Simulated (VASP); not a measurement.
Input of a VASP 6.6.1 run:

The input INCAR:

```
ALGO = Normal
EDIFF = 1E-7
EDIFFG = -0.01
ENCUT = 600
GGA = PS
IBRION = 2
ISIF = 3
ISMEAR = -1
ISPIN = 2
LASPH = True
LCHARG = False
LMAXMIX = 4
LORBIT = 11
LREAL = False
LWAVE = False
MAGMOM = 0.8
NELM = 150
NSW = 80
PREC = Accurate
SIGMA = 0.05
```

The input KPOINTS:

```
k-points
0
Gamma
  15 15 15
```

The input POSCAR:

```
Ni
1.0
    0.0000000000      1.7619400000      1.7619400000
    1.7619400000      0.0000000000      1.7619400000
    1.7619400000      1.7619400000      0.0000000000
Ni
1
Direct
    0.0000000000      0.0000000000      0.0000000000
```

Potentials or basis: VASP PAW PBE potentials, release 64 (Ni).

Launch:

```sh
$ cat potpaw_PBE.64/Ni/POTCAR > POTCAR
$ mpirun -np 1 vasp_std > vasp.out
```

**Question.** Estimate the site moments.

**Answer.** Ni +0.64 μB.

**Question.** Predict the net moment.

**Answer.** 0.64 μB per cell.

**Question.** What does it give for the space group after relaxing (to 0.1 Å)?

**Answer.** Fm-3m (No. 225).

**Question.** What does it give for the relaxed cell?

**Answer.** a = 2.449 Å, b = 2.449 Å, c = 2.449 Å, α = 60.00°, β = 60.00°, γ = 60.00°.

The path:
```tsv
step	energy change (eV)	largest force (eV/Å)	pressure (GPa)	volume (Å³)
1	0.0000	0.0000	-10.45	10.94
2	0.0026	0.0000	13.73	9.85
3	-0.0191	0.0000	-0.09	10.39
```

Caveat: the PAW data sets were made with another functional, which shifts forces and pressure a little.

Timing: the PBEsol cell relaxation behind this took 29 s of wall time on one MPI rank of Intel Xeon 6975P-C (Granite Rapids). The host was shared with other jobs, which can slow a run.
